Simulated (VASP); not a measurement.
A run of VASP 6.6.1 is set up as follows.

INCAR

```
PREC = Accurate
ENCUT = 400
EDIFF = 1E-6
ISMEAR = 0
SIGMA = 0.02
LREAL = False
LASPH = True
NELM = 120
ALGO = Normal
ISIF = 2
LWAVE = False
LCHARG = False
LDIPOL = True
IDIPOL = 3
DIPOL = 0.5 0.5 0.500
GGA = PE
IVDW = 12
NBANDS = 20
GGA_COMPAT = False
NELMDL = -8
```

The input KPOINTS:

```
Automatic mesh
0
Gamma
  12 12 1
```

POSCAR

```
WS2
1.0
    3.0330000000      0.0000000000      0.0000000000
   -1.5165000000      2.6266550497      0.0000000000
    0.0000000000      0.0000000000     32.0000000000
W S
1 2
Direct
    0.0000000000      0.0000000000      0.5000000000
    0.3333333333      0.6666666667      0.5466875000
    0.3333333333      0.6666666667      0.4533125000
```

Potentials or basis: VASP PAW PBE potentials, release 64 (W_sv, S).

Run with:

```bash
$ cat potpaw_PBE.64/W_sv/POTCAR potpaw_PBE.64/S/POTCAR > POTCAR
$ mpirun -np 1 vasp_std > vasp.out
```

What does it give for the dispersion energy per atom?

-0.344 eV.

Predict the largest force.

3.157 eV/Å.

Forces in eV/Å, atoms in the order of the input:
```
W    0.000  0.000  0.000
S    0.000  0.000  3.157
S    0.000  0.000 -3.157
```

The PBE+D3(BJ) single point behind this (3 atoms in its input) took 81 s (wall time) on one MPI rank of Intel Xeon 8481C. The host was shared with other jobs, which can slow a run.
